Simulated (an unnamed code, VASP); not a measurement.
## SiO2 in VASP and in the unnamed code

File INCAR:

```
SYSTEM = SiO2
ALGO     = Normal         ! electronic algorithm
EDIFF    = 1E-7           ! SCF threshold, eV
ENCUT    = 520            ! plane-wave cutoff, eV
ISIF     = 2              ! what is computed and relaxed
ISMEAR   = 0              ! smearing method
LASPH    = .TRUE.         ! aspherical terms in the spheres
LCHARG   = .TRUE.         ! write CHGCAR
LELF     = .TRUE.         ! ELF
LREAL    = .FALSE.        ! projectors in reciprocal space
LVHAR    = .TRUE.       
LWAVE    = .FALSE.        ! write WAVECAR
NBANDS   = 44             ! bands
NELM     = 100            ! most SCF steps
PREC     = Accurate       ! precision mode
SIGMA    = 0.02           ! smearing width, eV
```

The input KPOINTS:

```
k-points
0
G
  6 6 6
  0 0 0
```

The input POSCAR:

```
SiO2
1.0
    0.0000000000      4.6987277972      7.3418642003
    2.3472040734      0.0000000000      7.3418642003
    2.3472040734      4.6660801611     -0.0510126402
Si O
4 8
Direct
    0.5620680221      0.5633854201      0.9366504073
    0.3117822526      0.3146689233      0.6893034978
    0.6879319779      0.6866145799      0.3133495927
    0.9382177474      0.9353310767      0.5606965022
    0.6250000000      0.1250000000      0.6250000000
    0.6250000000      0.6250000000      0.1250000000
    0.6250000000      0.6250000000      0.6250000000
    0.1250000000      0.6250000000      0.6250000000
    0.1872375767      0.8115203895      0.1838048777
    0.8153826834      0.1850137764      0.8133494776
    0.4346173166      0.0649862236      0.4366505224
    0.0627624233      0.4384796105      0.0661951223
```

Input for the unnamed code:

```yaml
crystal:
  lattice:
    - [0.0, 4.6987277972, 7.3418642003]
    - [2.3472040734, 0.0, 7.3418642003]
    - [2.3472040734, 4.6660801611, -0.0510126402]
  atoms:
    - { symbol: Si, position: [0.5620680221, 0.5633854201, 0.9366504073] }
    - { symbol: Si, position: [0.3117822526, 0.3146689233, 0.6893034978] }
    - { symbol: Si, position: [0.6879319779, 0.6866145799, 0.3133495927] }
    - { symbol: Si, position: [0.9382177474, 0.9353310767, 0.5606965022] }
    - { symbol: O, position: [0.625, 0.125, 0.625] }
    - { symbol: O, position: [0.625, 0.625, 0.125] }
    - { symbol: O, position: [0.625, 0.625, 0.625] }
    - { symbol: O, position: [0.125, 0.625, 0.625] }
    - { symbol: O, position: [0.1872375767, 0.8115203895, 0.1838048777] }
    - { symbol: O, position: [0.8153826834, 0.1850137764, 0.8133494776] }
    - { symbol: O, position: [0.4346173166, 0.0649862236, 0.4366505224] }
    - { symbol: O, position: [0.0627624233, 0.4384796105, 0.0661951223] }
basis:
  ecutwfc: 420
kpoints:
  mp_grid: { grid: [6, 6, 6] }
  band_path: { path: [VBM, CBM], npoints: 2 }
hamiltonian:
  xc: lda
scf:
  occupations: { method: gaussian, width: 0.02 }
output:
  forces: true
  stress: true
  eigenvalues: true
checkpoint:
  read: start.run
  write: ck
  compress: false
  write_wavefunctions: false
  write_every: 100000
```

Alike in both runs: task single point; functional LDA; k mesh 6 × 6 × 6; occupations gaussian, width 0.02 eV; no spin polarisation.

```csv
,VASP,unnamed code
version,VASP 6.6.1,unnamed code
potentials or method,"VASP PAW LDA potentials, release 64 (Si, O), cutoff 520 eV","scalar-relativistic, plane waves, PAW"
valence electrons in the cell,64,64
```

```tsv
	VASP	unnamed code	unnamed code less VASP
gap on the k mesh at the Fermi level (eV)	5.59	5.59	-0.002
least direct gap on the mesh (eV)	5.59	5.59	-0.002
pressure (GPa)	0.5	-0.1	-0.60
traceless stress, the component that is largest in VASP (GPa)	1.10	1.09	-0.013
rms of the force components (eV/Å)	0.017	0.004	-0.0128
```

LDA's correlation is that of Perdew and Zunger in VASP and of Perdew and Wang (1992) in the unnamed code. Atom by atom the forces differ by 0.017 eV/Å (rms over components).

Cost of the runs:

|  | VASP | unnamed code |
| --- | --- | --- |
| wall time | not given | 30 s |
| run on | 1 core | 2 threads |
| processor | Intel Xeon Platinum 8488C (Sapphire Rapids) | virtual AMD Turin (Zen 5) |
| launch command | `mpirun -np 1 vasp_std > vasp.out` | `dft run input.yaml --threads 2 --pin off --max-ram 5120MiB --backend cpu --events-out ev --progress --plain --runs-dir out` |

Each time is that of a single run on a shared host, so it is rough. A run may also have computed things that aren't shown. The unnamed code was a development build.
